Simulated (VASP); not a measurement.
# SnO2 in VASP: a series of runs

The runs below take SnO2 through single point, with LDA, PBEsol, PBE, r2SCAN.

Program: VASP 6.6.1. These are calculated values, not measurements. Logs are shortened: lines on timing, memory, paths and dates and some standing lists are left out, and cuts for length are marked.

## (1) The cell of the first run

The cell holds a slab with vacuum, 3 atoms: a = 3.189 Å, b = 3.189 Å, c = 28.534 Å, α = 90.00°, β = 90.00°, γ = 120.00°.

## (2) Single point, LDA

The input, INCAR:

```
SYSTEM = SnO2
PREC     = Accurate       ! precision mode
ENCUT    = 520            ! plane-wave cutoff, eV
EDIFF    = 1E-7           ! SCF threshold, eV
ISMEAR   = 0              ! smearing method
SIGMA    = 0.01           ! smearing width, eV
LREAL    = .False.        ! projectors in reciprocal space
LASPH    = .True.         ! aspherical terms in the spheres
NELM     = 80             ! most SCF steps
ALGO     = Normal         ! electronic algorithm
ISIF     = 2              ! what is computed and relaxed
LWAVE    = .False.        ! write WAVECAR
LCHARG   = .False.        ! write CHGCAR
LDIPOL   = .True.       
IDIPOL   = 3            
DIPOL    = 0.5 0.5 0.315
GGA      = CA             ! functional
NBANDS   = 20             ! bands
```

The input, KPOINTS:

```
regular mesh
0
Gamma
  12 12 1
  0 0 0
```

The input, POSCAR:

```
SnO2
1.0
    3.1889329045      0.0000000000      0.0000000000
   -1.5944664522      2.7616969063      0.0000000000
    0.0000000000      0.0000000000     28.5336526072
Sn O
1 2
Direct
    0.0000000000      0.0000000000      0.3154170314
    0.3333333333      0.6666666667      0.3501534818
    0.6666666667      0.3333333333      0.2806805809
```

Potentials or basis: VASP PAW LDA potentials, release 64 (Sn_d, O).

Run with:

```sh
$ cat potpaw_LDA.64/Sn_d/POTCAR potpaw_LDA.64/O/POTCAR > POTCAR
$ mpirun -np 1 vasp_std > vasp.out
```

OUTCAR:

```text
SYSTEM = SnO2
   PREC = Accurate
   ENCUT = 520
   EDIFF = 1E-7
   ISMEAR = 0
   LREAL = .False.
   LASPH = .True.
   NELM = 80
   ISIF = 2
   GGA = CA

 ion  position               nearest neighbor table
   1  0.000  0.000  0.315-   2 2.09   2 2.09   2 2.09   3 2.09   3 2.09   3 2.09
   2  0.333  0.667  0.350-   1 2.09   1 2.09   1 2.09
   3  0.667  0.333  0.281-   1 2.09   1 2.09   1 2.09

  LATTYP: Found a hexagonal cell.
 ALAT       =     3.1889329045
 C/A-ratio  =     8.9477118088

  Lattice vectors:

 A1 = (   3.1889329045,   0.0000000000,   0.0000000000)
 A2 = (  -1.5944664522,   2.7616969063,   0.0000000000)
 A3 = (   0.0000000000,   0.0000000000,  28.5336526072)

Analysis of symmetry for initial positions (statically):
=====================================================================
 Subroutine PRICEL returns:
 Original cell was already a primitive cell.

 Routine SETGRP: Setting up the symmetry group for a
 hexagonal supercell.

 Subroutine GETGRP returns: Found 12 space group operations
 (whereof  6 operations were pure point group operations)
 out of a pool of 24 trial point group operations.

The static configuration has the point symmetry C_3v.
 The point group associated with its full space group is D_3d.

Analysis of symmetry for dynamics (positions and initial velocities):
=====================================================================
 Subroutine PRICEL returns:
 Original cell was already a primitive cell.

 Routine SETGRP: Setting up the symmetry group for a
 hexagonal supercell.

 Subroutine GETGRP returns: Found 12 space group operations
 (whereof  6 operations were pure point group operations)
 out of a pool of 24 trial point group operations.

The dynamic configuration has the point symmetry C_3v.
 The point group associated with its full space group is D_3d.

 Subroutine INISYM returns: Found 12 space group operations
 (whereof  6 operations are pure point group operations),
 and found     1 'primitive' translations

----------------------------------------------------------------------------------------

                                     Primitive cell

  volume of cell :     251.2921

  direct lattice vectors                    reciprocal lattice vectors
     3.188932905  0.000000000  0.000000000     0.313584522  0.181048108  0.000000000
    -1.594466452  2.761696906  0.000000000     0.000000000  0.362096216  0.000000000
     0.000000000  0.000000000 28.533652607     0.000000000  0.000000000  0.035046337

  length of vectors
     3.188932905  3.188932905 28.533652607     0.362096216  0.362096216  0.035046337

  position of ions in fractional coordinates (direct lattice)
     0.000000000  0.000000000  0.315417031
     0.333333333  0.666666667  0.350153482
     0.666666667  0.333333333  0.280680581

  ion indices of the primitive-cell ions
   primitive index   ion index
                 1           1
                 2           2
                 3           3

----------------------------------------------------------------------------------------

 KPOINTS: regular mesh

Automatic generation of k-mesh.
 Grid dimensions read from file:
 generate k-points for:   12   12    1

 Generating k-lattice:

  Cartesian coordinates                     Fractional coordinates (reciprocal lattice)
     0.026132043  0.015087342  0.000000000     0.083333333  0.000000000  0.000000000
     0.000000000  0.030174685  0.000000000     0.000000000  0.083333333  0.000000000
     0.000000000  0.000000000  0.035046337     0.000000000  0.000000000  1.000000000

  Length of vectors
     0.030174685  0.030174685  0.035046337

  Shift w.r.t. Gamma in fractional coordinates (k-lattice)
     0.000000000  0.000000000  0.000000000

 Subroutine IBZKPT returns following result:
 ===========================================

 Found     19 irreducible k-points:

 Following reciprocal coordinates:
            Coordinates               Weight
  0.000000  0.000000  0.000000      1.000000
  0.083333  0.000000  0.000000      6.000000
  0.166667  0.000000  0.000000      6.000000
[... 51 lines left out ...]
  band No.  band energies     occupation
      1     -27.0310      2.00000
      2     -26.1233      2.00000
      3     -26.0695      2.00000
      4     -25.9291      2.00000
      5     -25.8284      2.00000
      6     -23.3299      2.00000
[... 12 lines left out ...]
     19       5.4364      0.00000
     20       5.5772      0.00000

 k-point     7 :       0.5000    0.0000    0.0000
  band No.  band energies     occupation
      1     -27.0790      2.00000
      2     -26.1279      2.00000
      3     -26.0705      2.00000
      4     -25.9054      2.00000
      5     -25.8092      2.00000
      6     -23.1986      2.00000
[... 12 lines left out ...]
     19       6.2575      0.00000
     20       6.5374      0.00000
[... 162 lines left out ...]
 k-point    15 :       0.3333    0.1667    0.0000
  band No.  band energies     occupation
      1     -26.9223      2.00000
      2     -26.2933      2.00000
      3     -26.0753      2.00000
      4     -25.9573      2.00000
      5     -25.8663      2.00000
      6     -22.9241      2.00000
[... 12 lines left out ...]
     19       5.3715      0.00000
     20       5.8634      0.00000

 k-point    16 :       0.4167    0.1667    0.0000
  band No.  band energies     occupation
      1     -26.9569      2.00000
      2     -26.2916      2.00000
      3     -26.0827      2.00000
      4     -25.9162      2.00000
      5     -25.8890      2.00000
      6     -22.7436      2.00000
[... 12 lines left out ...]
     19       6.0219      0.00000
     20       6.4326      0.00000

 k-point    17 :       0.2500    0.2500    0.0000
  band No.  band energies     occupation
      1     -26.8358      2.00000
      2     -26.4075      2.00000
      3     -26.0347      2.00000
      4     -26.0017      2.00000
      5     -25.8717      2.00000
      6     -22.8258      2.00000
[... 12 lines left out ...]
     19       5.2296      0.00000
     20       5.7294      0.00000

 k-point    18 :       0.3333    0.2500    0.0000
  band No.  band energies     occupation
      1     -26.8268      2.00000
      2     -26.4833      2.00000
      3     -26.0323      2.00000
      4     -25.9598      2.00000
      5     -25.9078      2.00000
      6     -22.3984      2.00000
[... 12 lines left out ...]
     19       5.8419      0.00000
     20       6.7646      0.00000

 k-point    19 :       0.3333    0.3333    0.0000
  band No.  band energies     occupation
      1     -26.6730      2.00000
      2     -26.6730      2.00000
      3     -25.9799      2.00000
      4     -25.9799      2.00000
      5     -25.9414      2.00000
      6     -21.9013      2.00000
[... 12 lines left out ...]
     19       6.1787      0.00000
     20       6.1787      0.00000

------------------------ aborting loop because EDIFF is reached ----------------------------------------

 vacuum level on the upper side and lower side of the slab       (xc-potential included)        -0.008        -0.008

  FORCE on cell =-STRESS in cart. coord.  units (eV):
  Direction    XX          YY          ZZ          XY          YZ          ZX
  --------------------------------------------------------------------------------------
  -------------------------------------------------------------------------------------
  Total       -0.4731114     -0.4731114     -0.1950808     -0.0000000      0.0000000     -0.0000000
  in kB       -3.0164438     -3.0164438     -1.2437882     -0.0000000      0.0000000     -0.0000000
  external PRESSURE =      -2.4255586 kB  Pullay stress =       0.0000000 kB

 VOLUME and BASIS-vectors are now :
 -----------------------------------------------------------------------------
  energy-cutoff  :      520.00
  volume of cell :      251.29
      direct lattice vectors                 reciprocal lattice vectors
     3.188932905  0.000000000  0.000000000     0.313584522  0.181048108  0.000000000
    -1.594466452  2.761696906  0.000000000     0.000000000  0.362096216  0.000000000
     0.000000000  0.000000000 28.533652607     0.000000000  0.000000000  0.035046337

 POSITION                                       TOTAL-FORCE (eV/Angst)
 -----------------------------------------------------------------------------------
      0.00000      0.00000      9.00000        -0.000000     -0.000000     -0.000000
     -0.00000      1.84113      9.99116        -0.000000      0.000000     -0.071425
      1.59447      0.92057      8.00884         0.000000     -0.000000      0.071425
 -----------------------------------------------------------------------------------
    total drift:                                0.000000      0.000000     -0.000031

  FREE ENERGIE OF THE ION-ELECTRON SYSTEM (eV)
  ---------------------------------------------------
  free  energy   TOTEN  =       -20.4015842071 eV

  energy  without entropy=      -20.4015842071  energy(sigma->0) =      -20.40158421

 vacuum level on the upper side and lower side of the slab         1.978         1.978
```

Wall time 59 s (1 thread of Intel Xeon 6975P-C (Granite Rapids), shared host); peak memory 0.31 GiB.

Results:

* Free energy: -20.4016 eV
* Largest force: 0.071 eV/Å
* Band gap on the k mesh: 2.75 eV, indirect (least direct gap 3.43 eV)

Forces in eV/Å, atoms in the order of the input:
```
Sn   0.000  0.000  0.000
O    0.000  0.000 -0.071
O    0.000  0.000  0.071
```

Caveat: spin-orbit coupling is left out, which moves the levels of the heavy elements.

## (3) Single point, PBEsol

This run uses another cell than the first one, of 83.95 Å³/atom, 1.002 times its volume.

The input, INCAR:

```
SYSTEM = SnO2
PREC = Accurate
ENCUT = 520
EDIFF = 1E-7
ISMEAR = -1
SIGMA = 0.02
LREAL = .False.
LASPH = .True.
NELM = 80
ALGO = Normal
ISIF = 2
LWAVE = .False.
LCHARG = .False.
LDIPOL = .True.
IDIPOL = 3
DIPOL = 0.5 0.5 0.315
GGA = PS
NBANDS = 20
```

The input, KPOINTS:

```
Automatic mesh
0
Gamma
  12 12 1
  0 0 0
```

The input, POSCAR:

```
SnO2
1.0
    3.1924714301      0.0000000000      0.0000000000
   -1.5962357150      2.7647613593      0.0000000000
    0.0000000000      0.0000000000     28.5336526072
Sn O
1 2
Direct
    0.0000000000      0.0000000000      0.3154170314
    0.3333333333      0.6666666667      0.3506578957
    0.6666666667      0.3333333333      0.2801761671
```

Potentials or basis: VASP PAW PBE potentials, release 64 (Sn_d, O).

Run with:

```sh
$ cat potpaw_PBE.64/Sn_d/POTCAR potpaw_PBE.64/O/POTCAR > POTCAR
$ mpirun -np 1 vasp_std > vasp.out
```

Run time: 72 s. Hardware: 1 thread of Intel Xeon 6975P-C (Granite Rapids), shared host; peak memory 0.37 GiB.

It converged, with:

```yaml
Free_energy: -19.2807 eV
Largest_force: 0.052 eV/Å
Band_gap_on_the_k_mesh: 2.77 eV, indirect (least direct gap 3.39 eV)
```

Forces in eV/Å, atoms in the order of the input:
```
Sn   0.000  0.000  0.000
O    0.000  0.000  0.052
O    0.000  0.000 -0.052
```

Levels at points of the mesh, in eV from the valence-band top:
| k point | band 10 | band 11 | band 12 | band 13 | band 14 | band 15 | band 16 | band 17 |
| --- | --- | --- | --- | --- | --- | --- | --- | --- |
| (0.00, 0.00, 0.00) | -1.21 | -0.71 | -0.71 | -0.62 | 2.77 | 5.81 | 8.24 | 8.24 |
| (0.50, 0.00, 0.00) | -2.97 | -1.21 | -0.37 | -0.12 | 5.59 | 7.48 | 10.58 | 11.68 |

Caveat: the PAW data sets were made with another functional, which shifts forces and pressure a little; spin-orbit coupling is left out, which moves the levels of the heavy elements.

## (4) Single point, PBE

This run uses another cell than the first one, of 85.79 Å³/atom, 1.024 times its volume.

The input, INCAR:

```
SYSTEM = SnO2
PREC     = Accurate       ! precision mode
ENCUT    = 520            ! plane-wave cutoff, eV
EDIFF    = 1E-7           ! SCF threshold, eV
ISMEAR   = -1             ! smearing method
SIGMA    = 0.02           ! smearing width, eV
LREAL    = .FALSE.        ! projectors in reciprocal space
LASPH    = .TRUE.         ! aspherical terms in the spheres
NELM     = 80             ! most SCF steps
ALGO     = Normal         ! electronic algorithm
ISIF     = 2              ! what is computed and relaxed
LWAVE    = .FALSE.        ! write WAVECAR
LCHARG   = .FALSE.        ! write CHGCAR
LDIPOL   = .TRUE.       
IDIPOL   = 3            
DIPOL    = 0.5 0.5 0.315
GGA      = PE             ! functional
NBANDS   = 20             ! bands
```

The input, KPOINTS:

```
regular mesh
0
G
  12 12 1
  0 0 0
```

The input, POSCAR:

```
SnO2
1.0
    3.2271853937      0.0000000000      0.0000000000
   -1.6135926968      2.7948245336      0.0000000000
    0.0000000000      0.0000000000     28.5336526072
Sn O
1 2
Direct
    0.0000000000      0.0000000000      0.3154170314
    0.3333333333      0.6666666667      0.3508875751
    0.6666666667      0.3333333333      0.2799464876
```

Run with:

```sh
$ cat potpaw_PBE.64/Sn_d/POTCAR potpaw_PBE.64/O/POTCAR > POTCAR
$ mpirun -np 1 vasp_std > vasp.out
```

Wall time 78 s (1 thread of Intel Xeon 6975P-C (Granite Rapids), shared host); peak memory 0.38 GiB.

It converged, with:

| Item | Value |
| --- | --- |
| Free energy | -18.1830 eV |
| Largest force | 0.047 eV/Å |
| Band gap on the k mesh | 2.59 eV, indirect (least direct gap 3.16 eV) |

Forces on the atoms (eV/Å):
```
Sn   0.000  0.000  0.000
O    0.000  0.000  0.047
O    0.000  0.000 -0.047
```

Levels at points of the mesh, in eV from the valence-band top:
```tsv
k point	band 9	band 10	band 11	band 12	band 13	band 14	band 15	band 16	band 17	band 18
(0.00, 0.00, 0.00)	-1.16	-1.16	-0.73	-0.73	-0.56	2.59	5.75	8.10	8.12	8.45
(0.50, 0.00, 0.00)	-4.11	-2.86	-1.14	-0.38	-0.12	5.37	7.41	10.39	11.50	12.24
```

Caveat: spin-orbit coupling is left out, which moves the levels of the heavy elements.

## (5) Single point, r2SCAN

The input, POSCAR:

```
SnO2
1.0
    3.1889329045      0.0000000000      0.0000000000
   -1.5944664522      2.7616969063      0.0000000000
    0.0000000000      0.0000000000     28.5336526072
Sn O
1 2
Direct
    0.0000000000      0.0000000000      0.3154170314
    0.3333333333      0.6666666667      0.3501534818
    0.6666666667      0.3333333333      0.2806805809
```

The input, INCAR.step1:

```
SYSTEM = SnO2
PREC = Accurate
ENCUT = 520
ISMEAR = -1
SIGMA = 0.02
LREAL = .FALSE.
LASPH = .TRUE.
NELM = 80
LDIPOL = .TRUE.
IDIPOL = 3
DIPOL = 0.5 0.5 0.315
NBANDS = 20
GGA = PE
ALGO = Normal
EDIFF = 1E-4
LWAVE = .TRUE.
LCHARG = .FALSE.
```

The input, INCAR.step2:

```
SYSTEM = SnO2
PREC = Accurate
ENCUT = 520
EDIFF = 1E-6
ISMEAR = -1
SIGMA = 0.02
LREAL = .FALSE.
LASPH = .TRUE.
NELM = 80
ALGO = Normal
ISIF = 2
LWAVE = .FALSE.
LCHARG = .FALSE.
LDIPOL = .TRUE.
IDIPOL = 3
DIPOL = 0.5 0.5 0.315
METAGGA = R2SCAN
LMIXTAU = .TRUE.
NBANDS = 20
ISTART = 1
```

The input, KPOINTS:

```
Automatic mesh
0
G
  12 12 1
  0 0 0
```

Run with:

```sh
$ cat potpaw_PBE.64/Sn_d/POTCAR potpaw_PBE.64/O/POTCAR > POTCAR
$ cp INCAR.step1 INCAR
$ mpirun -np 1 vasp_std > vasp.out
$ cp INCAR.step2 INCAR
$ mpirun -np 1 vasp_std > vasp.out
```

Wall time 4.2 min (1 thread of Intel Xeon 6975P-C (Granite Rapids), shared host); peak memory 0.42 GiB.

It converged, with:

```yaml
Free_energy: -41.5817 eV
Largest_force: 0.089 eV/Å
Band_gap_on_the_k_mesh: 3.43 eV, indirect (least direct gap 4.08 eV)
```

Forces in eV/Å, atoms in the order of the input:
```
Sn   0.000  0.000  0.000
O    0.000  0.000  0.089
O    0.000  0.000 -0.089
```

Levels at points of the mesh, in eV from the valence-band top:
| k point | band 11 | band 12 | band 13 | band 14 | band 15 | band 16 |
| --- | --- | --- | --- | --- | --- | --- |
| (0.00, 0.00, 0.00) | -0.73 | -0.73 | -0.64 | 3.43 | 6.71 | 8.74 |
| (0.50, 0.00, 0.00) | -1.19 | -0.34 | -0.14 | 6.50 | 8.48 | 11.60 |

Caveat: the PAW data sets were made with another functional, which shifts forces and pressure a little; spin-orbit coupling is left out, which moves the levels of the heavy elements.

## (6) Single point, r2SCAN

POSCAR is that of step 5.

The input, INCAR.step1:

```
  ALGO = Normal
  DIPOL = 0.5 0.5 0.315
  EDIFF = 1E-4
  ENCUT = 520
  GGA = PE
  IDIPOL = 3
  ISMEAR = 0
  LASPH = True
  LCHARG = False
  LDIPOL = True
  LREAL = False
  LWAVE = True
  NBANDS = 20
  NELM = 80
  PREC = Accurate
  SIGMA = 0.01
```

The input, INCAR.step2:

```
  ALGO = Normal
  DIPOL = 0.5 0.5 0.315
  EDIFF = 1E-6
  ENCUT = 520
  IDIPOL = 3
  ISIF = 2
  ISMEAR = 0
  ISTART = 1
  LASPH = True
  LCHARG = True
  LDIPOL = True
  LELF = True
  LMIXTAU = True
  LREAL = False
  LVACPOTAV = True
  LVHAR = True
  LWAVE = False
  METAGGA = R2SCAN
  NBANDS = 20
  NELM = 80
  PREC = Accurate
  SIGMA = 0.01
```

The input, KPOINTS:

```
k-points
0
Gamma
  12 12 1
```

Potentials or basis: VASP PAW PBE potentials, release 64 (Sn_d, O).

Run with:

```sh
$ cat potpaw_PBE.64/Sn_d/POTCAR potpaw_PBE.64/O/POTCAR > POTCAR
$ cp INCAR.step1 INCAR
$ mpirun -np 1 vasp_std > vasp.out
$ cp INCAR.step2 INCAR
$ mpirun -np 1 vasp_std > vasp.out
```

Wall time 4.2 min (1 thread of Intel Xeon 6975P-C (Granite Rapids), shared host); peak memory 0.42 GiB.

It converged, with:

```
Free energy                            : -41.5817 eV
Largest force                          : 0.089 eV/Å
Band gap on the k mesh                 : 3.43 eV, indirect (least direct gap 4.08 eV)
Ionisation potential of the upper face : 8.73 eV
```

Forces on the atoms (eV/Å):
```
Sn   0.000  0.000  0.000
O    0.000  0.000  0.089
O    0.000  0.000 -0.089
```

Levels at points of the mesh, in eV from the valence-band top:
```csv
k point,band 10,band 11,band 12,band 13,band 14,band 15,band 16,band 17
"(0.00, 0.00, 0.00)",-1.22,-0.73,-0.73,-0.64,3.43,6.71,8.74,8.81
"(0.50, 0.00, 0.00)",-3.02,-1.19,-0.34,-0.14,6.50,8.48,11.60,12.49
```

Caveat: the PAW data sets were made with another functional, which shifts forces and pressure a little; spin-orbit coupling is left out, which moves the levels of the heavy elements.

## (7) Overview

| level | potentials or basis | cell | smearing | gap on the mesh (eV) | largest force (eV/Å) |
| --- | --- | --- | --- | --- | --- |
| LDA | VASP PAW LDA potentials, release 64 (Sn_d, O) | a = 3.189, b = 3.189, c = 28.534 Å, angles 90.0, 90.0, 120.0°, 3 atoms | gaussian 0.01 eV | 2.75 | 0.07 |
| PBEsol | VASP PAW PBE potentials, release 64 (Sn_d, O) | a = 3.192, b = 3.192, c = 28.534 Å, angles 90.0, 90.0, 120.0°, 3 atoms | fermi-dirac 0.02 eV | 2.77 | 0.05 |
| PBE | VASP PAW PBE potentials, release 64 (Sn_d, O) | a = 3.227, b = 3.227, c = 28.534 Å, angles 90.0, 90.0, 120.0°, 3 atoms | fermi-dirac 0.02 eV | 2.59 | 0.05 |
| r2SCAN | VASP PAW PBE potentials, release 64 (Sn_d, O) | a = 3.189, b = 3.189, c = 28.534 Å, angles 90.0, 90.0, 120.0°, 3 atoms | fermi-dirac 0.02 eV | 3.43 | 0.09 |
| r2SCAN | VASP PAW PBE potentials, release 64 (Sn_d, O) | a = 3.189, b = 3.189, c = 28.534 Å, angles 90.0, 90.0, 120.0°, 3 atoms | gaussian 0.01 eV | 3.43 | 0.09 |

Alike in all rows: task single point; no spin polarisation; k mesh 12 × 12 × 1; cutoff (eV) 520.

Caveats: spin-orbit coupling is left out, which moves the levels of the heavy elements; the PAW data sets were made with another functional, which shifts forces and pressure a little (some runs).

Absolute energies hang on the potentials; compare differences alone.
